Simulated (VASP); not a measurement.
# AlP in VASP: single point with PBE+D3(BJ)

Aim: the single point of AlP with PBE+D3(BJ).

Everything below comes from runs of VASP 6.6.1. Logs are shortened: lines on timing, memory, paths and dates and some standing lists are left out, and cuts for length are marked.

## (1) The cell of the first run

The cell holds a slab with vacuum, 4 atoms: a = 3.926 Å, b = 3.926 Å, c = 17.518 Å, α = 90.00°, β = 90.00°, γ = 120.00°.

## (2) Single point, PBE+D3(BJ) (layers slid over each other, then relaxed in part)

File INCAR:

```
SYSTEM = AlP
  ALGO = Normal
  DIPOL = 0.5 0.5 0.360
  EDIFF = 1E-6
  ENCUT = 400
  GGA = PE
  GGA_COMPAT = .False.
  IDIPOL = 3
  ISIF = 2
  ISMEAR = 0
  IVDW = 12
  LASPH = .True.
  LCHARG = .False.
  LDIPOL = .True.
  LREAL = .False.
  LWAVE = .False.
  NBANDS = 16
  NELM = 120
  NELMDL = -8
  PREC = Accurate
  SIGMA = 0.05
```

File KPOINTS:

```
k-points
0
Gamma
  9 9 1
  0 0 0
```

File POSCAR:

```
AlP
1.0
    3.9263056458      0.0000000000      0.0000000000
   -1.9631528229      3.4002804323      0.0000000000
    0.0000000000      0.0000000000     17.5175017991
Al P
2 2
Direct
    0.3333333334      0.6666666667      0.2826586424
    0.5000000000      1.0000000000      0.4364097142
    0.6666666667      0.3333333333      0.2568859448
    0.8333333334      0.6666666667      0.4652271549
```

Potentials or basis: VASP PAW PBE potentials, release 64 (Al, P).

Command:

```
$ cat potpaw_PBE.64/Al/POTCAR potpaw_PBE.64/P/POTCAR > POTCAR
$ mpirun -np 1 vasp_std > vasp.out
```

OUTCAR:

```text
SYSTEM = AlP
   EDIFF = 1E-6
   ENCUT = 400
   GGA = PE
   ISIF = 2
   ISMEAR = 0
   IVDW = 12
   LASPH = .True.
   LREAL = .False.
   NELM = 120
   NELMDL = -8
   PREC = Accurate
 IVDW          = 12

 ion  position               nearest neighbor table
   1  0.333  0.667  0.283-   3 2.31   3 2.31   3 2.31   2 2.92
   2  0.500  0.000  0.436-   4 2.32   4 2.32   4 2.32   1 2.92
   3  0.667  0.333  0.257-   1 2.31   1 2.31   1 2.31
   4  0.833  0.667  0.465-   2 2.32   2 2.32   2 2.32

  LATTYP: Found a hexagonal cell.
 ALAT       =     3.9263056458
 C/A-ratio  =     4.4615736469

  Lattice vectors:

 A1 = (   3.9263056458,   0.0000000000,   0.0000000000)
 A2 = (  -1.9631528229,   3.4002804323,   0.0000000000)
 A3 = (   0.0000000000,   0.0000000000,  17.5175017991)

Analysis of symmetry for initial positions (statically):
=====================================================================
 Subroutine PRICEL returns:
 Original cell was already a primitive cell.

 Routine SETGRP: Setting up the symmetry group for a
 hexagonal supercell.

 Subroutine GETGRP returns: Found  2 space group operations
 (whereof  2 operations were pure point group operations)
 out of a pool of 24 trial point group operations.

The static configuration has the point symmetry C_1h.

Analysis of symmetry for dynamics (positions and initial velocities):
=====================================================================
 Subroutine PRICEL returns:
 Original cell was already a primitive cell.

 Routine SETGRP: Setting up the symmetry group for a
 hexagonal supercell.

 Subroutine GETGRP returns: Found  2 space group operations
 (whereof  2 operations were pure point group operations)
 out of a pool of 24 trial point group operations.

The dynamic configuration has the point symmetry C_1h.

 Subroutine INISYM returns: Found  2 space group operations
 (whereof  2 operations are pure point group operations),
 and found     1 'primitive' translations

----------------------------------------------------------------------------------------

                                     Primitive cell

  volume of cell :     233.8681

  direct lattice vectors                    reciprocal lattice vectors
     3.926305646  0.000000000  0.000000000     0.254692347  0.147046695  0.000000000
    -1.963152823  3.400280432  0.000000000     0.000000000  0.294093390  0.000000000
     0.000000000  0.000000000 17.517501799     0.000000000  0.000000000  0.057085766

  length of vectors
     3.926305646  3.926305646 17.517501799     0.294093390  0.294093390  0.057085766

  position of ions in fractional coordinates (direct lattice)
     0.333333333  0.666666667  0.282658642
     0.500000000  0.000000000  0.436409714
     0.666666667  0.333333333  0.256885945
     0.833333333  0.666666667  0.465227155

  ion indices of the primitive-cell ions
   primitive index   ion index
                 1           1
                 2           2
                 3           3
                 4           4

----------------------------------------------------------------------------------------

 KPOINTS: k-points

Automatic generation of k-mesh.
 Grid dimensions read from file:
 generate k-points for:    9    9    1

 Generating k-lattice:

  Cartesian coordinates                     Fractional coordinates (reciprocal lattice)
     0.028299150  0.016338522  0.000000000     0.111111111  0.000000000  0.000000000
     0.000000000  0.032677043  0.000000000     0.000000000  0.111111111  0.000000000
     0.000000000  0.000000000  0.057085766     0.000000000  0.000000000  1.000000000

  Length of vectors
     0.032677043  0.032677043  0.057085766

  Shift w.r.t. Gamma in fractional coordinates (k-lattice)
     0.000000000  0.000000000  0.000000000

 Subroutine IBZKPT returns following result:
 ===========================================

 Found     25 irreducible k-points:

 Following reciprocal coordinates:
            Coordinates               Weight
  0.000000  0.000000  0.000000      1.000000
  0.111111 -0.000000  0.000000      4.000000
  0.000000  0.111111  0.000000      2.000000
  0.222222 -0.000000  0.000000      4.000000
  0.000000  0.222222  0.000000      2.000000
  0.333333 -0.000000  0.000000      4.000000
[... 16 lines left out ...]
 -0.222222 -0.444444  0.000000      4.000000
  0.444444  0.333333  0.000000      4.000000
   k-points           NKPTS =     25   k-points in BZ     NKDIM =     25   number of bands    NBANDS=     16
   number of dos      NEDOS =    301   number of ions     NIONS =      4
   total plane-waves  NPLWV =  94080
   dimension x,y,z NGX =    28 NGY =   28 NGZ =  120
   dimension x,y,z NGXF=    56 NGYF=   56 NGZF=  240
   ions per type =               2   2
   NGX,Y,Z   is equivalent  to a cutoff of  11.86, 11.86, 11.39 a.u.
   NGXF,Y,Z  is equivalent  to a cutoff of  23.71, 23.71, 22.78 a.u.
 SYSTEM =  AlP
   PREC   = accura    normal or accurate (medium, high low for compatibility)
   ISTART =      0    job   : 0-new  1-cont  2-samecut
   ICHARG =      2    charge: 1-file 2-atom 10-const
   ISPIN  =      1    spin polarized calculation?
   LNONCOLLINEAR =      F non collinear calculations
   LSORBIT =      F    spin-orbit coupling
   LASPH  =      T    aspherical Exc in radial PAW
   ENCUT  =  400.0 eV  29.40 Ry    5.42 a.u.   6.40  6.40 28.57*2*pi/ulx,y,z
   NELM   =    120;   NELMIN=  2; NELMDL= -8     # of ELM steps
   EDIFF  = 0.1E-05   stopping-criterion for ELM
   LREAL  =      F    real-space projection
   EDIFFG = 0.1E-04   stopping-criterion for IOM
   NSW    =      0    number of steps for IOM
   IBRION =     -1    ionic relax: 0-MD 1-quasi-New 2-CG
   NFREE  =      0    steps in history (QN), initial steepest desc. (CG)
   ISIF   =      2    stress and relaxation
   ISYM   =      2    0-nonsym 1-usesym 2-fastsym
   POTIM  = 0.5000    time-step for ionic-motion
   TEBEG  =    0.0;   TEEND  =   0.0 temperature during run
   PSTRESS=    0.0 pullay stress
   NELECT =      16.0000    total number of electrons
   NUPDOWN=      -1.0000    fix difference up-down
   EMIN   =  10.00;   EMAX   =-10.00  energy-range for DOS
   EFERMI =   0.00;   METHOD = LEGACY
   ISMEAR =     0;   SIGMA  =   0.05  broadening in eV -4-tet -1-fermi 0-gaus
   EFERMI_NEDOS =   21; number of points for ismear=-14 and -15
   IALGO  =     38    algorithm
   IMIX   =      4    mixing-type and parameters
     AMIX     =   0.40;   BMIX     =  1.00
     AMIX_MAG =   1.60;   BMIX_MAG =  1.00
  volume/ion in A,a.u.               =      58.47       394.55
  Fermi-wavevector in a.u.,A,eV,Ry     =   0.669563  1.265290  6.099682  0.448314
  Thomas-Fermi vector in A             =   1.744815
   LORBIT       =      0    0 simple, 1 ext, 2 COOP (PROOUT), +10 PAW based schemes
   GGA     = PE    functional components
   LHFCALC =     F    Hartree Fock is set to
   AEXX    =    0.0000 exact exchange contribution
   IVDW    =    12    specifies the selected vdW correction
   LEPSILON=     F    determine dielectric tensor
   LRPA    =     F    only Hartree local field effects (RPA)
 non-spin polarized calculation
 Gauss-broadening in eV      SIGMA  =   0.05
  energy-cutoff  :      400.00
  volume of cell :      233.87
 maximum number of plane-waves:      4281
 NGX is ok and might be reduce to    28
   NGX = 13   NGY = 13   NGZ = 57

 dipolmoment           0.000000      0.000000     -0.000005 electrons x Angstroem

 number of electron      16.0000000 magnetization

 dipolmoment           0.000000      0.000000      0.029034 electrons x Angstroem

 Free energy of the ion-electron system (eV)
  ---------------------------------------------------
  ext. energy  EPLUGINS =         0.00000000
  ---------------------------------------------------
  free energy    TOTEN  =       -18.66650574 eV

  energy without entropy =      -18.66650574  energy(sigma->0) =      -18.66650574

 E-fermi :  -1.6934     XC(G=0):  -4.0241

 val. band max:       -1.9284849424   @ k =   0.4444   0.3333   0.0000
 cond. band min:      -1.0056007938   @ k =   0.4444   0.1111   0.0000
 fundamental gap:      0.9228841486
 Fermi energy:        -1.6933688463

 k-point     1 :       0.0000    0.0000    0.0000
  band No.  band energies     occupation
      1     -13.0569      2.00000
      2     -12.3555      2.00000
      3      -5.7004      2.00000
      4      -3.0958      2.00000
      5      -3.0895      2.00000
      6      -2.8662      2.00000
[... 8 lines left out ...]
     15       2.8310      0.00000
     16       3.3166      0.00000

 k-point     2 :       0.1111   -0.0000    0.0000
  band No.  band energies     occupation
      1     -12.9430      2.00000
      2     -12.2496      2.00000
      3      -5.6394      2.00000
      4      -3.8792      2.00000
      5      -3.4147      2.00000
      6      -3.2132      2.00000
[... 8 lines left out ...]
     15       3.0443      0.00000
     16       3.4293      0.00000

 k-point     3 :       0.0000    0.1111    0.0000
  band No.  band energies     occupation
      1     -12.9421      2.00000
      2     -12.2510      2.00000
      3      -5.6330      2.00000
      4      -3.8957      2.00000
      5      -3.3562      2.00000
      6      -3.2717      2.00000
[... 8 lines left out ...]
     15       3.2461      0.00000
     16       3.2708      0.00000
[... 362 lines left out ...]
 k-point    23 :      -0.2222   -0.4444    0.0000
  band No.  band energies     occupation
      1     -11.5436      2.00000
      2     -11.0818      2.00000
      3      -7.5326      2.00000
      4      -6.7208      2.00000
      5      -5.4387      2.00000
      6      -4.8453      2.00000
[... 8 lines left out ...]
     15       4.9809      0.00000
     16       5.2216      0.00000

 k-point    24 :       0.4444    0.3333    0.0000
  band No.  band energies     occupation
      1     -11.5690      2.00000
      2     -11.0422      2.00000
      3      -7.5828      2.00000
      4      -6.7232      2.00000
      5      -5.3932      2.00000
      6      -4.8572      2.00000
[... 8 lines left out ...]
     15       4.7706      0.00000
     16       5.1933      0.00000

 [... further k-points ...]

------------------------ aborting loop because EDIFF is reached ----------------------------------------

 vacuum level on the upper side and lower side of the slab       (xc-potential included)         0.053        -0.315

 Edisp (eV)   -0.79186

 E8    (eV) :    -0.3441

  FORCE on cell =-STRESS in cart. coord.  units (eV):
  Direction    XX          YY          ZZ          XY          YZ          ZX
  --------------------------------------------------------------------------------------
  -------------------------------------------------------------------------------------
  Total      -2.00552    -1.25661    -0.02652     0.00000     2.06038     0.00000
  in kB     -13.73936    -8.60874    -0.18170     0.00000    14.11520     0.00000
  external pressure =       -7.51 kB  Pullay stress =        0.00 kB

 VOLUME and BASIS-vectors are now :
 -----------------------------------------------------------------------------
  energy-cutoff  :      400.00
  volume of cell :      233.87
      direct lattice vectors                 reciprocal lattice vectors
     3.926305646  0.000000000  0.000000000     0.254692347  0.147046695  0.000000000
    -1.963152823  3.400280432  0.000000000     0.000000000  0.294093390  0.000000000
     0.000000000  0.000000000 17.517501799     0.000000000  0.000000000  0.057085766

 POSITION                                       TOTAL-FORCE (eV/Angst)
 -----------------------------------------------------------------------------------
      0.00000      2.26685      4.95147        -0.000000      0.128378      0.002603
      1.96315      0.00000      7.64481        -0.000000      0.220796     -0.002855
      1.96315      1.13343      4.50000         0.000000     -0.707642      0.000461
      1.96315      2.26685      8.14962         0.000000      0.358468     -0.000209
 -----------------------------------------------------------------------------------
    total drift:                                0.000000      0.000012     -0.000221

  FREE ENERGIE OF THE ION-ELECTRON SYSTEM (eV)
  ---------------------------------------------------
  free  energy   TOTEN  =       -19.4583699079 eV

  energy  without entropy=      -19.4583699079  energy(sigma->0) =      -19.45836991

 vacuum level on the upper side and lower side of the slab         3.747         3.368
```

Run time: 94 s. Hardware: 1 thread of Intel Xeon 8481C, shared host; peak memory 0.31 GiB.

Results:

```yaml
Free_energy: -19.4584 eV
Largest_force: 0.708 eV/Å
Band_gap_on_the_k_mesh: 0.92 eV (least direct gap 0.97 eV)
Dispersion_energy_per_atom: -0.198 eV
```

Forces on the atoms (eV/Å):
```
Al   0.000  0.128  0.003
Al   0.000  0.221 -0.003
P    0.000 -0.708  0.000
P    0.000  0.358  0.000
```

Levels at points of the mesh, in eV from the valence-band top:
```tsv
k point	band 5	band 6	band 7	band 8	band 9	band 10	band 11	band 12
(0.00, 0.00, 0.00)	-1.16	-0.94	-0.74	-0.70	1.68	2.75	4.08	4.09
```

Caveat: the cell differs from its parent crystal (layers slid over each other, then relaxed in part).
